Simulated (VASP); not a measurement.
# Y (Fm-3m) in VASP: notebook

Runs on Y. Level: r2SCAN. Tasks: single point.

All numbers are computed with VASP 6.6.1; they aren't measurements. Logs are shortened: lines on timing, memory, paths and dates and some standing lists are left out, and cuts for length are marked.

### 1 The cell of the first run

The structure is cubic, space group Fm-3m (No. 225). The conventional cell has a = 5.233 Å, b = 5.233 Å, c = 5.233 Å, α = 90.00°, β = 90.00°, γ = 90.00°. Within 4.9 Å of Y (site symmetry m-3m) lie 12 Y at 3.70 Å.

This isn't the form of Y at room conditions, which is hcp.

### 2 Single point, r2SCAN, collinear spin (35.83 Å³/atom)

Contents of POSCAR:

```
Y
1.0
    0.0000000000      2.6166839013      2.6166839013
    2.6166839013      0.0000000000      2.6166839013
    2.6166839013      2.6166839013      0.0000000000
Y
1
Direct
    0.0000000000      0.0000000000      0.0000000000
```

Contents of INCAR.step1:

```
SYSTEM = Y
PREC     = Accurate       ! precision mode
ENCUT    = 520            ! plane-wave cutoff, eV
ISMEAR   = -1             ! smearing method
SIGMA    = 0.05           ! smearing width, eV
LREAL    = .False.        ! projectors in reciprocal space
LASPH    = .True.         ! aspherical terms in the spheres
NELM     = 150            ! most SCF steps
ISPIN    = 2              ! spin polarisation
MAGMOM   = 1              ! initial moments
LMAXMIX  = 4              ! l up to which the mixer works
NBANDS   = 16             ! bands
GGA      = PE             ! functional
ALGO     = Normal         ! electronic algorithm
EDIFF    = 1E-4           ! SCF threshold, eV
LWAVE    = .True.         ! write WAVECAR
LCHARG   = .False.        ! write CHGCAR
```

Contents of INCAR.step2:

```
SYSTEM = Y
PREC     = Accurate       ! precision mode
ENCUT    = 520            ! plane-wave cutoff, eV
EDIFF    = 1E-6           ! SCF threshold, eV
ISMEAR   = -1             ! smearing method
SIGMA    = 0.05           ! smearing width, eV
LREAL    = .False.        ! projectors in reciprocal space
LASPH    = .True.         ! aspherical terms in the spheres
NELM     = 150            ! most SCF steps
ALGO     = Normal         ! electronic algorithm
ISIF     = 2              ! what is computed and relaxed
LWAVE    = .False.        ! write WAVECAR
LCHARG   = .False.        ! write CHGCAR
ISPIN    = 2              ! spin polarisation
MAGMOM   = 1              ! initial moments
LORBIT   = 11             ! projections on sites
LMAXMIX  = 4              ! l up to which the mixer works
METAGGA  = R2SCAN         ! meta-GGA
LMIXTAU  = .True.       
NBANDS   = 16             ! bands
ISTART   = 1
```

Contents of KPOINTS:

```
regular mesh
0
Gamma
  12 12 12
  0 0 0
```

Potentials or basis: VASP PAW PBE potentials, release 64 (Y_sv).

On the command line:

```console
> cat potpaw_PBE.64/Y_sv/POTCAR > POTCAR
> cp INCAR.step1 INCAR
> mpirun -np 1 vasp_std > vasp.out
> cp INCAR.step2 INCAR
> mpirun -np 1 vasp_std > vasp.out
```

OUTCAR:

```text
SYSTEM = Y
   PREC = Accurate
   ENCUT = 520
   EDIFF = 1E-6
   ISMEAR = -1
   LREAL = .False.
   LASPH = .True.
   NELM = 150
   ISIF = 2
   ISPIN = 2
   LORBIT = 11
   METAGGA = R2SCAN
   ISTART = 1

 ion  position               nearest neighbor table
   1  0.000  0.000  0.000-

  LATTYP: Found a face centered cubic cell.
 ALAT       =     5.2333678026

  Lattice vectors:

 A1 = (   0.0000000000,   2.6166839013,   2.6166839013)
 A2 = (   2.6166839013,   0.0000000000,   2.6166839013)
 A3 = (   2.6166839013,   2.6166839013,   0.0000000000)

Analysis of symmetry for initial positions (statically):
=====================================================================
 Subroutine PRICEL returns:
 Original cell was already a primitive cell.

 Routine SETGRP: Setting up the symmetry group for a
 face centered cubic supercell.

 Subroutine GETGRP returns: Found 48 space group operations
 (whereof 48 operations were pure point group operations)
 out of a pool of 48 trial point group operations.

The static configuration has the point symmetry O_h .

Analysis of symmetry for dynamics (positions and initial velocities):
=====================================================================
 Subroutine PRICEL returns:
 Original cell was already a primitive cell.

 Routine SETGRP: Setting up the symmetry group for a
 face centered cubic supercell.

 Subroutine GETGRP returns: Found 48 space group operations
 (whereof 48 operations were pure point group operations)
 out of a pool of 48 trial point group operations.

The dynamic configuration has the point symmetry O_h .

Analysis of structural, dynamic, and magnetic symmetry:
=====================================================================
 Subroutine PRICEL returns:
 Original cell was already a primitive cell.

 Routine SETGRP: Setting up the symmetry group for a
 face centered cubic supercell.

 Subroutine GETGRP returns: Found 48 space group operations
 (whereof 48 operations were pure point group operations)
 out of a pool of 48 trial point group operations.

The overall configuration has the point symmetry O_h .

 Subroutine INISYM returns: Found 48 space group operations
 (whereof 48 operations are pure point group operations),
 and found     1 'primitive' translations

----------------------------------------------------------------------------------------

                                     Primitive cell

  volume of cell :      35.8331

  direct lattice vectors                    reciprocal lattice vectors
     0.000000000  2.616683901  2.616683901    -0.191081544  0.191081544  0.191081544
[... 103 lines left out ...]
     AMIX     =   0.40;   BMIX     =  1.00
     AMIX_MAG =   1.60;   BMIX_MAG =  1.00
  volume/ion in A,a.u.               =      35.83       241.81
  Fermi-wavevector in a.u.,A,eV,Ry     =   1.104361  2.086940 16.593851  1.219614
  Thomas-Fermi vector in A             =   2.240833
   LORBIT       =     11    0 simple, 1 ext, 2 COOP (PROOUT), +10 PAW based schemes
   METAGGA = R2SCAN    functional components
   LHFCALC =     F    Hartree Fock is set to
   AEXX    =    0.0000 exact exchange contribution
   IVDW    =     0    specifies the selected vdW correction
   LEPSILON=     F    determine dielectric tensor
   LRPA    =     F    only Hartree local field effects (RPA)
 spin polarized calculation
  energy-cutoff  :      520.00
  volume of cell :       35.83
 maximum number of plane-waves:       982
   NGX = 13   NGY = 13   NGZ = 13

 number of electron      11.0000000 magnetization       0.0015585

 Free energy of the ion-electron system (eV)
  ---------------------------------------------------
  ext. energy  EPLUGINS =         0.00000000
  ---------------------------------------------------
  free energy    TOTEN  =       -20.20855378 eV

  energy without entropy =      -20.19282329  energy(sigma->0) =      -20.20068853

 E-fermi :   2.6702     XC(G=0):  -9.7240

 val. band max:        2.6207832020   @ k =  -0.4167   0.1667   0.0833
 cond. band min:       2.6783266664   @ k =  -0.2500   0.4167   0.1667
 fundamental gap:      0.0575434644
 Fermi energy:         2.6701741364

 spin component 1

 k-point     1 :       0.0000    0.0000    0.0000
  band No.  band energies     occupation
      1     -41.7719      1.00000
      2     -20.8589      1.00000
      3     -20.8589      1.00000
      4     -20.8589      1.00000
      5      -2.1765      1.00000
      6       4.6098      0.00000
[... 435 lines left out ...]
      5       1.3035      1.00000
      6       2.5904      0.83137
[... 8 lines left out ...]
     15      19.6841      0.00000
     16      20.5282      0.00000

 [... further k-points ...]

 spin component 2

 k-point     1 :       0.0000    0.0000    0.0000
  band No.  band energies     occupation
      1     -41.7715      1.00000
      2     -20.8585      1.00000
      3     -20.8585      1.00000
      4     -20.8585      1.00000
      5      -2.1746      1.00000
      6       4.6110      0.00000
[... 435 lines left out ...]
      5       1.3054      1.00000
      6       2.5916      0.82809
[... 8 lines left out ...]
     15      19.6851      0.00000
     16      20.5292      0.00000

 [... further k-points ...]

------------------------ aborting loop because EDIFF is reached ----------------------------------------

  FORCE on cell =-STRESS in cart. coord.  units (eV):
  Direction    XX          YY          ZZ          XY          YZ          ZX
  --------------------------------------------------------------------------------------
  -------------------------------------------------------------------------------------
  Total       -0.5410431     -0.5410431     -0.5410431     -0.0000000      0.0000000     -0.0000000
  in kB      -24.1912702    -24.1912702    -24.1912702     -0.0000000      0.0000000     -0.0000000
  external PRESSURE =     -24.1912702 kB  Pullay stress =       0.0000000 kB

 VOLUME and BASIS-vectors are now :
 -----------------------------------------------------------------------------
  energy-cutoff  :      520.00
  volume of cell :       35.83
      direct lattice vectors                 reciprocal lattice vectors
     0.000000000  2.616683901  2.616683901    -0.191081544  0.191081544  0.191081544
     2.616683901  0.000000000  2.616683901     0.191081544 -0.191081544  0.191081544
     2.616683901  2.616683901  0.000000000     0.191081544  0.191081544 -0.191081544

 POSITION                                       TOTAL-FORCE (eV/Angst)
 -----------------------------------------------------------------------------------
      0.00000      0.00000      0.00000        -0.000000      0.000000     -0.000000
 -----------------------------------------------------------------------------------
    total drift:                               -0.000000     -0.000000     -0.000000

  FREE ENERGIE OF THE ION-ELECTRON SYSTEM (eV)
  ---------------------------------------------------
  free  energy   TOTEN  =       -20.2085537789 eV

  energy  without entropy=      -20.1928232851  energy(sigma->0) =      -20.20068853

 total charge

# of ion       s       p       d       f       tot
--------------------------------------------------
    1        2.255   6.230   0.816   0.005   9.305

 magnetization (x)

# of ion       s       p       d       f       tot
--------------------------------------------------
    1        0.000   0.000   0.000   0.000   0.001
```

OUTCAR.step1:

```text
SYSTEM = Y
   PREC = Accurate
   ENCUT = 520
   ISMEAR = -1
   LREAL = .False.
   LASPH = .True.
[... 1147 lines left out ...]

 POSITION                                       TOTAL-FORCE (eV/Angst)
 -----------------------------------------------------------------------------------
      0.00000      0.00000      0.00000        -0.000000      0.000000      0.000000
 -----------------------------------------------------------------------------------
    total drift:                               -0.000000     -0.000000     -0.000000

  FREE ENERGIE OF THE ION-ELECTRON SYSTEM (eV)
  ---------------------------------------------------
  free  energy   TOTEN  =        -6.3739700208 eV

  energy  without entropy=       -6.3578146339  energy(sigma->0) =       -6.36589233
```

Run time: 2.3 min. Hardware: 1 thread of Intel Xeon 6975P-C (Granite Rapids), shared host; peak memory 0.24 GiB.

Results:

| Item | Value |
| --- | --- |
| Free energy | -20.2086 eV |
| Pressure | -2.4 GPa |
| Net moment | 0.00 μB per cell |
| Valence electrons inside the program's atomic spheres | Y 9.30 |

Caveat: the PAW data sets were made with another functional, which shifts forces and pressure a little.

### 3 Single point, r2SCAN, collinear spin (37.16 Å³/atom)

This run uses another cell than the first one, of 37.16 Å³/atom.

Contents of POSCAR:

```
Y
1.0
    0.0000000000      2.6485978258      2.6485978258
    2.6485978258      0.0000000000      2.6485978258
    2.6485978258      2.6485978258      0.0000000000
Y
1
Direct
    0.0000000000      0.0000000000      0.0000000000
```

Contents of INCAR.step1:

```
  PREC = Accurate
  ENCUT = 520
  ISMEAR = -1
  SIGMA = 0.05
  LREAL = False
  LASPH = True
  NELM = 150
  ISPIN = 2
  MAGMOM = 1
  LMAXMIX = 4
  NBANDS = 16
  GGA = PE
  ALGO = Normal
  EDIFF = 1E-4
  LWAVE = True
  LCHARG = False
```

Contents of INCAR.step2:

```
  PREC = Accurate
  ENCUT = 520
  EDIFF = 1E-6
  ISMEAR = -1
  SIGMA = 0.05
  LREAL = False
  LASPH = True
  NELM = 150
  ALGO = Normal
  ISIF = 2
  LWAVE = False
  LCHARG = False
  ISPIN = 2
  MAGMOM = 1
  LORBIT = 11
  LMAXMIX = 4
  METAGGA = R2SCAN
  LMIXTAU = True
  NBANDS = 16
  ISTART = 1
```

Contents of KPOINTS:

```
regular mesh
0
Gamma
  12 12 12
```

Potentials or basis: VASP PAW PBE potentials, release 64 (Y_sv).

On the command line:

```console
> cat potpaw_PBE.64/Y_sv/POTCAR > POTCAR
> cp INCAR.step1 INCAR
> mpirun -np 1 vasp_std > vasp.out
> cp INCAR.step2 INCAR
> mpirun -np 1 vasp_std > vasp.out
```

Run time: 2.3 min. Hardware: 1 thread of Intel Xeon 6975P-C (Granite Rapids), shared host; peak memory 0.24 GiB.

It converged, with:

```
Free energy                                           : -20.1842 eV
Pressure                                              : -3.4 GPa
Net moment                                            : 0.01 μB per cell
Valence electrons inside the program's atomic spheres : Y 9.26
```

Levels at points of the mesh, in eV from the Fermi level:
Spin up:
| k point | band 2 | band 3 | band 4 | band 5 | band 6 | band 7 | band 8 | band 9 |
| --- | --- | --- | --- | --- | --- | --- | --- | --- |
| (0.00, 0.00, 0.00) | -23.65 | -23.65 | -23.65 | -4.78 | 1.89 | 1.89 | 1.89 | 3.72 |
| (0.50, 0.00, 0.00) | -24.03 | -23.70 | -23.70 | -1.84 | 0.13 | 1.75 | 1.75 | 4.95 |
| (0.50, 0.50, 0.00) | -24.01 | -23.79 | -23.79 | -1.50 | -0.61 | 1.51 | 4.98 | 5.29 |
Spin down:
| k point | band 2 | band 3 | band 4 | band 5 | band 6 | band 7 | band 8 | band 9 |
| --- | --- | --- | --- | --- | --- | --- | --- | --- |
| (0.00, 0.00, 0.00) | -23.65 | -23.65 | -23.65 | -4.77 | 1.90 | 1.90 | 1.90 | 3.72 |
| (0.50, 0.00, 0.00) | -24.03 | -23.70 | -23.70 | -1.83 | 0.14 | 1.76 | 1.76 | 4.95 |
| (0.50, 0.50, 0.00) | -24.00 | -23.78 | -23.78 | -1.49 | -0.59 | 1.52 | 4.98 | 5.29 |

Caveat: the cell stands under tension; the PAW data sets were made with another functional, which shifts forces and pressure a little.

### 4 Single point, r2SCAN, collinear spin

This run uses another cell than the first one, of 33.18 Å³/atom.

Contents of POSCAR:

```
Y
1.0
    0.0000000000      2.5504100475      2.5504100475
    2.5504100475      0.0000000000      2.5504100475
    2.5504100475      2.5504100475      0.0000000000
Y
1
Direct
    0.0000000000      0.0000000000      0.0000000000
```

Contents of INCAR.step1:

```
SYSTEM = Y
  ALGO = Normal
  EDIFF = 1E-4
  ENCUT = 520
  GGA = PE
  ISMEAR = -1
  ISPIN = 2
  LASPH = .True.
  LCHARG = .False.
  LMAXMIX = 4
  LREAL = .False.
  LWAVE = .True.
  MAGMOM = 1
  NBANDS = 16
  NELM = 150
  PREC = Accurate
  SIGMA = 0.05
```

Contents of INCAR.step2:

```
SYSTEM = Y
  ALGO = Normal
  EDIFF = 1E-6
  ENCUT = 520
  ISIF = 2
  ISMEAR = -1
  ISPIN = 2
  ISTART = 1
  LASPH = .True.
  LCHARG = .False.
  LMAXMIX = 4
  LMIXTAU = .True.
  LORBIT = 11
  LREAL = .False.
  LWAVE = .False.
  MAGMOM = 1
  METAGGA = R2SCAN
  NBANDS = 16
  NELM = 150
  PREC = Accurate
  SIGMA = 0.05
```

Contents of KPOINTS:

```
k-points
0
Gamma
  17 17 17
  0 0 0
```

On the command line:

```console
> cat potpaw_PBE.64/Y_sv/POTCAR > POTCAR
> cp INCAR.step1 INCAR
> mpirun -np 1 vasp_std > vasp.out
> cp INCAR.step2 INCAR
> mpirun -np 1 vasp_std > vasp.out
```

Run time: 5.6 min. Hardware: 1 thread of Intel Xeon 6975P-C (Granite Rapids), shared host; peak memory 0.29 GiB.

The run converged. Its results:

```
Free energy                                           : -20.2289 eV
Pressure                                              : 0.1 GPa
Net moment                                            : 0.00 μB per cell
Valence electrons inside the program's atomic spheres : Y 9.40
```

Levels at points of the mesh, in eV from the Fermi level:
Spin up:
```
           k point  band 2  band 3  band 4  band 5  band 6  band 7  band 8  band 9
(0.00, 0.00, 0.00)  -23.27  -23.27  -23.27   -4.97    2.03    2.03    2.03    4.12
```
Spin down:
```csv
k point,band 2,band 3,band 4,band 5,band 6,band 7,band 8,band 9
"(0.00, 0.00, 0.00)",-23.27,-23.27,-23.27,-4.97,2.03,2.03,2.03,4.12
```

Caveat: the PAW data sets were made with another functional, which shifts forces and pressure a little.

### 5 Overview

| cell | k mesh | gap on the mesh (eV) | pressure (GPa) | moment (μB) |
| --- | --- | --- | --- | --- |
| a = 3.701 Å, angles 60.0°, 1 atom | 12 × 12 × 12 | none | -2.4 | 0.00 |
| a = 3.746 Å, angles 60.0°, 1 atom | 12 × 12 × 12 | none | -3.4 | 0.01 |
| a = 3.607 Å, angles 60.0°, 1 atom | 17 × 17 × 17 | none | 0.1 | 0.00 |

Alike in all rows: task single point; level r2SCAN; potentials or basis VASP PAW PBE potentials, release 64 (Y_sv); spin collinear; cutoff (eV) 520; smearing fermi-dirac 0.05 eV.

Caveats: the PAW data sets were made with another functional, which shifts forces and pressure a little; the cell stands under tension (at least some runs).

Total energies depend on the potentials used, so only differences within one code and one set of settings carry meaning.

The gap in the log of VASP goes by the Fermi energy; the results here count the filled bands.